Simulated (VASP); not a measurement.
BiS7, 8 atoms in the cell. The structure is trigonal, space group R-3 (No. 148). Conventional cell: a = 7.066 Å, b = 7.066 Å, c = 14.208 Å, α = 90.00°, β = 90.00°, γ = 120.00°. Bi (site symmetry -3) has 12 S at 2.82 to 3.69 Å within 3.7 Å. S (site symmetry 1) has 1 S at 2.00 Å within 2.7 Å. Within 3.8 Å of S (site symmetry -3) lie 6 S at 2.90 Å. The cell was generated, and may not be a known phase.

```yaml
Program: VASP 6.6.1
Task: single point
Functional: PBE
Potentials_or_basis: VASP PAW PBE potentials, release 64 (Bi_d, S)
Cutoff: 500 eV
k_mesh: 3 × 3 × 3
Occupations: gaussian, width 0.1 eV
Spin: no spin polarisation
Dipole_correction: no
Further_INCAR_settings: ALGO = Normal; EDIFF = 1e-06; NBANDS = 38
```

Potentials or basis: VASP PAW PBE potentials, release 64 (Bi_d, S).

Run with:

```console
$ cat potpaw_PBE.64/Bi_d/POTCAR potpaw_PBE.64/S/POTCAR > POTCAR
$ mpirun -np 1 vasp_std > vasp.out
```

Hardware: 1 thread of Intel Xeon 8481C, on a shared host.

Q: Estimate the wall time of this run.

A: Run time: 43 s on 1 thread of Intel Xeon 8481C (shared host), peak memory 0.33 GiB. Counts: scf iterations 15, k points 6.
